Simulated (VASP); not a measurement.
# Sn (I4_1/amd) in VASP: relaxation of cell and atoms with r2SCAN

Aim: the relaxation of cell and atoms of Sn with r2SCAN.

Everything below comes from runs of VASP 6.6.1. Logs are shortened: lines on timing, memory, paths and dates and some standing lists are left out, and cuts for length are marked.

## 1. The cell of the first run

The structure is tetragonal, space group I4_1/amd (No. 141). Conventional cell: a = 5.880 Å, b = 5.880 Å, c = 3.199 Å, α = 90.00°, β = 90.00°, γ = 90.00°. Sn (site symmetry -4m2) has 10 Sn at 3.05 to 3.79 Å within 4.0 Å.

## 2. Relaxation of cell and atoms, r2SCAN

Input file POSCAR:

```
Sn
1.0
   -2.9401404553      2.9401404553      1.5993019889
    2.9401404553     -2.9401404553      1.5993019889
    2.9401404553      2.9401404553     -1.5993019889
Sn
2
Direct
    0.7500000000      0.2500000000      0.5000000000
    0.0000000000      0.0000000000      0.0000000000
```

Input file INCAR.step1:

```
  PREC = Accurate
  ENCUT = 550
  ISMEAR = 0
  SIGMA = 0.1
  LREAL = False
  LASPH = True
  NELM = 120
  GGA = PE
  ALGO = Normal
  EDIFF = 1E-5
  LWAVE = True
  LCHARG = False
  GGA_COMPAT = False
  IBRION = 2
  ISIF = 3
  EDIFFG = -0.005
  NELMIN = 4
  NSW = 100
  KPAR = 4
```

Input file INCAR.step2:

```
  PREC = Accurate
  ENCUT = 550
  EDIFF = 1E-7
  ISMEAR = 0
  SIGMA = 0.1
  LREAL = False
  LASPH = True
  NELM = 120
  ALGO = Normal
  ISIF = 3
  LWAVE = False
  LCHARG = False
  METAGGA = R2SCAN
  LMIXTAU = True
  IBRION = 2
  NSW = 100
  EDIFFG = -0.01
  ISTART = 1
  GGA_COMPAT = False
  NELMIN = 4
  KPAR = 4
```

Input file KPOINTS:

```
Automatic mesh
0
Gamma
  14 14 14
```

Potentials or basis: VASP PAW PBE potentials, release 64 (Sn_d).

Started as:

```bash
cat potpaw_PBE.64/Sn_d/POTCAR > POTCAR
cp INCAR.step1 INCAR
mpirun -np 4 vasp_std > vasp.out
cp INCAR.step2 INCAR
mpirun -np 4 vasp_std > vasp.out
```

OUTCAR:

```text
PREC = Accurate
   ENCUT = 550
   EDIFF = 1E-7
   ISMEAR = 0
   LREAL = False
   LASPH = True
   NELM = 120
   ISIF = 3
   METAGGA = R2SCAN
   IBRION = 2
   NSW = 100
   EDIFFG = -0.01
   ISTART = 1
   NELMIN = 4

 ion  position               nearest neighbor table
   1  0.750  0.250  0.500-   2 3.05   2 3.05   2 3.05   2 3.05
   2  0.000  0.000  0.000-   1 3.05   1 3.05   1 3.05   1 3.05

  LATTYP: Found a body centered tetragonal cell.
 ALAT       =     5.8802809106
 C/A-ratio  =     0.5439542815

  Lattice vectors:

 A1 = (  -2.9401404553,   2.9401404553,   1.5993019889)
 A2 = (   2.9401404553,  -2.9401404553,   1.5993019889)
 A3 = (   2.9401404553,   2.9401404553,  -1.5993019889)

Analysis of symmetry for initial positions (statically):
=====================================================================
 Subroutine PRICEL returns:
 Original cell was already a primitive cell.

 Routine SETGRP: Setting up the symmetry group for a
 body centered tetragonal supercell.

 Subroutine GETGRP returns: Found 16 space group operations
 (whereof  8 operations were pure point group operations)
 out of a pool of 16 trial point group operations.

The static configuration has the point symmetry D_2d.
 The point group associated with its full space group is D_4h.

Analysis of symmetry for dynamics (positions and initial velocities):
=====================================================================
 Subroutine PRICEL returns:
 Original cell was already a primitive cell.

 Routine SETGRP: Setting up the symmetry group for a
 body centered tetragonal supercell.

 Subroutine GETGRP returns: Found 16 space group operations
 (whereof  8 operations were pure point group operations)
 out of a pool of 16 trial point group operations.

The dynamic configuration has the point symmetry D_2d.
 The point group associated with its full space group is D_4h.

 Subroutine INISYM returns: Found 16 space group operations
 (whereof  8 operations are pure point group operations),
 and found     1 'primitive' translations

----------------------------------------------------------------------------------------

[... 91 lines left out ...]
   NELM   =    120;   NELMIN=  4; NELMDL=  0     # of ELM steps
   EDIFF  = 0.1E-06   stopping-criterion for ELM
   LREAL  =      F    real-space projection
   EDIFFG = -.1E-01   stopping-criterion for IOM
   NSW    =    100    number of steps for IOM
   IBRION =      2    ionic relax: 0-MD 1-quasi-New 2-CG
   NFREE  =      1    steps in history (QN), initial steepest desc. (CG)
   ISIF   =      3    stress and relaxation
   ISYM   =      2    0-nonsym 1-usesym 2-fastsym
   POTIM  = 0.5000    time-step for ionic-motion
   TEBEG  =    0.0;   TEEND  =   0.0 temperature during run
   PSTRESS=    0.0 pullay stress
   NELECT =      28.0000    total number of electrons
   NUPDOWN=      -1.0000    fix difference up-down
   EMIN   =  10.00;   EMAX   =-10.00  energy-range for DOS
   EFERMI =   0.00;   METHOD = LEGACY
   ISMEAR =     0;   SIGMA  =   0.10  broadening in eV -4-tet -1-fermi 0-gaus
   EFERMI_NEDOS =   21; number of points for ismear=-14 and -15
   IALGO  =     38    algorithm
   IMIX   =      4    mixing-type and parameters
     AMIX     =   0.40;   BMIX     =  1.00
     AMIX_MAG =   1.60;   BMIX_MAG =  1.00
  volume/ion in A,a.u.               =      27.65       186.59
  Fermi-wavevector in a.u.,A,eV,Ry     =   1.304824  2.465760 23.164816  1.702566
  Thomas-Fermi vector in A             =   2.435734
   LORBIT       =      0    0 simple, 1 ext, 2 COOP (PROOUT), +10 PAW based schemes
   METAGGA = R2SCAN    functional components
   LHFCALC =     F    Hartree Fock is set to
   AEXX    =    0.0000 exact exchange contribution
   IVDW    =     0    specifies the selected vdW correction
   LEPSILON=     F    determine dielectric tensor
   LRPA    =     F    only Hartree local field effects (RPA)
 conjugate gradient relaxation of ions
 non-spin polarized calculation
 Gauss-broadening in eV      SIGMA  =   0.10
  energy-cutoff  :      550.00
  volume of cell :       55.30
 maximum number of plane-waves:      1658
 NGX is ok and might be reduce to    36

--------------------------------------- Ionic step        1  -------------------------------------------

 number of electron      27.9999989 magnetization

 Free energy of the ion-electron system (eV)
  ---------------------------------------------------
  ext. energy  EPLUGINS =         0.00000000
  ---------------------------------------------------
  free energy    TOTEN  =       -49.24369181 eV

  energy without entropy =      -49.23807932  energy(sigma->0) =      -49.24088556

------------------------ aborting loop because EDIFF is reached ----------------------------------------

  FORCE on cell =-STRESS in cart. coord.  units (eV):
  Direction    XX          YY          ZZ          XY          YZ          ZX
  --------------------------------------------------------------------------------------
  -------------------------------------------------------------------------------------
  Total       -0.1036422     -0.1036422      0.0346568      0.0000000      0.0000000      0.0000000
  in kB       -3.0027604     -3.0027604      1.0040886      0.0000000      0.0000000      0.0000000
  external PRESSURE =      -1.6671441 kB  Pullay stress =       0.0000000 kB
[... 131 lines left out ...]
--------------------------------------- Ionic step        5  -------------------------------------------

 number of electron      27.9999992 magnetization

 Free energy of the ion-electron system (eV)
  ---------------------------------------------------
  ext. energy  EPLUGINS =         0.00000000
  ---------------------------------------------------
  free energy    TOTEN  =       -49.24419240 eV

  energy without entropy =      -49.23902633  energy(sigma->0) =      -49.24160936

 E-fermi :   7.7028     XC(G=0): -11.0450

 val. band max:        7.6926553746   @ k =   0.2143   0.0714   0.0714
 cond. band min:       7.7046756484   @ k =   0.1429   0.1429   0.0000
 fundamental gap:      0.0120202737
 Fermi energy:         7.7028026151

 k-point     1 :       0.0000    0.0000    0.0000
  band No.  band energies     occupation
      1     -14.6207      2.00000
      2     -14.5227      2.00000
      3     -14.4836      2.00000
      4     -14.4674      2.00000
      5     -14.3181      2.00000
      6     -14.3181      2.00000
[... 481 lines left out ...]
      5     -14.3758      2.00000
      6     -14.3695      2.00000
[... 10 lines left out ...]
     17      10.9223      0.00000
     18      12.1084      0.00000

 [... further k-points ...]
[... 5 lines left out ...]
  --------------------------------------------------------------------------------------
  -------------------------------------------------------------------------------------
  Total        0.0059647      0.0059647     -0.0016060      0.0000000      0.0000000      0.0000000
  in kB        0.1733115      0.1733115     -0.0466647      0.0000000      0.0000000      0.0000000
  external PRESSURE =       0.0999861 kB  Pullay stress =       0.0000000 kB
[... 17 lines left out ...]
  FREE ENERGIE OF THE ION-ELECTRON SYSTEM (eV)
  ---------------------------------------------------
  free  energy   TOTEN  =       -49.2441924029 eV

  energy  without entropy=      -49.2390263255  energy(sigma->0) =      -49.24160936

 reached required accuracy - stopping structural energy minimisation
```

Run time: 10 min. Hardware: 4 MPI ranks of Intel Xeon 6975P-C (Granite Rapids), shared host; peak memory 0.4 GiB.

Results:

```yaml
Free_energy: -49.2442 eV
Relaxed_volume: 27.57 Å³/atom
Relaxed_cell: a = 4.443 Å, b = 4.443 Å, c = 4.443 Å, α = 97.52°, β = 97.52°, γ = 137.58°
Space_group_after_relaxing_to_0.1_Å: I4_1/amd (No. 141)
Energy_gained_by_relaxing: 0.3 meV/atom
Ionic_steps: 5
Pressure_after_relaxing: 0.0 GPa
Band_gap_on_the_k_mesh: zero (bands 14 and 15 overlap by 4.19 eV)
```

Step by step:
| step | energy change (eV) | largest force (eV/Å) | pressure (GPa) | volume (Å³) |
| --- | --- | --- | --- | --- |
| 1 | 0.0000 | 0.0000 | -0.17 | 55.30 |
| 2 | -0.0003 | 0.0000 | 0.06 | 55.07 |
| 3 | -0.0003 | 0.0000 | 0.11 | 55.02 |
| 4 | -0.0005 | 0.0000 | 0.05 | 55.10 |
| 5 | -0.0005 | 0.0000 | 0.01 | 55.14 |

Final structure:
```
CELL_PARAMETERS angstrom
-2.92858 2.92858 1.60729
2.92858 -2.92858 1.60729
2.92858 2.92858 -1.60729
ATOMIC_POSITIONS crystal
Sn 0.75000 0.25000 0.50000
Sn 0.00000 0.00000 0.00000
```

Levels at points of the mesh, in eV from the Fermi level:
| k point | band 11 | band 12 | band 13 | band 14 | band 15 | band 16 | band 17 | band 18 |
| --- | --- | --- | --- | --- | --- | --- | --- | --- |
| (0.00, 0.00, 0.00) | -11.53 | -3.61 | -2.07 | -2.07 | 3.42 | 6.55 | 6.55 | 7.02 |
| (0.50, 0.00, 0.00) | -7.20 | -5.58 | -2.31 | -1.79 | -1.26 | 2.54 | 3.01 | 4.93 |
| (0.50, 0.50, 0.00) | -9.19 | -9.19 | 0.61 | 0.61 | 1.85 | 1.85 | 6.24 | 6.24 |
| (0.50, 0.50, 0.50) | -7.78 | -7.78 | -4.92 | -4.92 | 5.17 | 5.17 | 9.91 | 9.91 |

Caveat: the PAW data sets were made with another functional, which shifts forces and pressure a little; spin-orbit coupling is left out, which moves the levels of the heavy elements.
